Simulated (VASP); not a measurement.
The system is SnGe5.

```xyz
6
Lattice="5.6323 0.0000 0.0000 -2.8161 4.8777 0.0000 0.0000 0.0000 4.6053" Properties=species:S:1:pos:R:3 pbc="T T T"
Sn    0.0000    0.0000    0.0000
Ge    0.0000    3.2518    0.0000
Ge    2.8161    1.6259    0.0000
Ge    2.8161    0.0000    2.3026
Ge    1.4081    2.4388    2.3026
Ge   -1.4081    2.4388    2.3026
```

The cell was generated, and may not be a known phase.

```yaml
Program: VASP 6.6.1
Task: relaxation of cell and atoms
Functional: PBE
Potentials_or_basis: VASP PAW PBE potentials, release 64 (Sn_d, Ge_d)
Cutoff: 600 eV
k_mesh: 12 × 12 × 8
Occupations: gaussian, width 0.1 eV
Spin: no spin polarisation
```

At the start: pressure 2.8 GPa; volume 21.09 Å³/atom.

Task: Where does the relaxation end?

Result: Over 15 steps the energy falls by 24.4 meV/atom and the volume is 22.15 Å³/atom (+5.1 %); space group P6/mmm (No. 191, to 0.1 Å) before and after.

Step by step:
```tsv
step	energy change (eV)	largest force (eV/Å)	pressure (GPa)	volume (Å³)
1	0.0000	0.0000	2.78	126.52
2	-0.0673	0.0000	-0.39	133.33
3	-0.0673	0.0000	-0.29	133.14
4	-0.0742	0.0000	-0.11	132.70
5	-0.0929	0.0000	0.55	131.53
6	-0.1247	0.0000	1.75	129.04
7	-0.1256	0.0000	1.49	129.49
8	-0.1256	0.0000	1.60	129.29
9	-0.1281	0.0000	1.56	129.39
10	-0.1320	0.0000	1.44	129.70
11	-0.1323	0.0000	1.39	129.79
12	-0.1357	0.0000	1.21	130.19
13	-0.1430	0.0000	0.64	131.41
14	-0.1450	0.0000	-0.38	133.85
15	-0.1462	0.0000	-0.01	132.92
```

Final structure:
```
Sn Ge
1.0
     5.51558    0.00000    0.00000
    -2.75779    4.77664    0.00000
     0.00000    0.00000    5.04534
Sn Ge
1 5
Cartesian
  0.0000 0.0000 0.0000
  0.0000 3.1844 0.0000
  2.7578 1.5922 0.0000
  2.7578 0.0000 2.5227
  1.3789 2.3883 2.5227
  -1.3789 2.3883 2.5227
```

Time and hardware: the PBE cell relaxation behind this (6 atoms in its input) took 2.8 h of wall time on one MPI rank of virtual AMD Turin. Command: `mpirun -np 1 vasp_std > vasp.out`. The host was shared with other jobs.
